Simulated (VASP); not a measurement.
Input of a VASP 6.6.1 run:

File INCAR:

```
  PREC = Accurate
  ENCUT = 520
  EDIFF = 1E-7
  ISMEAR = 0
  SIGMA = 0.1
  LREAL = False
  LASPH = True
  NELM = 60
  ALGO = Normal
  ISIF = 2
  LWAVE = False
  LCHARG = True
  GGA = PE
  LELF = True
  LVHAR = True
  NBANDS = 34
```

The input KPOINTS:

```
Automatic mesh
0
Gamma
  4 4 4
```

File POSCAR:

```
Ge2SbO3
1.0
    5.0911822100      0.0000000000      0.0000000000
    0.0000000000      5.0911822100      0.0000000000
    0.0000000000      0.0000000000      4.1177263800
Ge Sb O
2 1 3
Direct
    0.0000000000      0.0000000000      0.5000000000
    0.5000000000      0.5000000000      0.5000000000
    0.0000000000      0.0000000000      0.0000000000
    0.5000000000      0.5000000000      0.0000000000
    0.0000000000      0.5000000000      0.5000000000
    0.5000000000      0.0000000000      0.5000000000
```

Potentials or basis: VASP PAW PBE potentials, release 64 (Ge_d, Sb, O).

Command:

```console
$ cat potpaw_PBE.64/Ge_d/POTCAR potpaw_PBE.64/Sb/POTCAR potpaw_PBE.64/O/POTCAR > POTCAR
$ mpirun -np 1 vasp_std > vasp.out
```

Question: What does it give for the pressure?

Answer: 7.3 GPa.

Question: What does it give for the band gap on the k mesh?

Answer: Zero (an odd number of electrons rules out a gap without spin polarisation).

Stress tensor (GPa, compression positive):
```
-17.61   0.00   0.00
  0.00 -17.61   0.00
  0.00   0.00  57.07
```

Caveat: the k points lie up to 0.38 Å⁻¹ apart, too coarse for converged energies and pressures of a metal; spin-orbit coupling is left out, which moves the levels of the heavy elements; an odd number of electrons without spin polarisation forces a metal; a magnetic or distorted state may lie lower.

Time and hardware: the PBE single point behind this (6 atoms in its input) took 35 s (wall time) on one MPI rank of AMD EPYC 9R45 (Zen 5). The host was shared, so the time is rough.
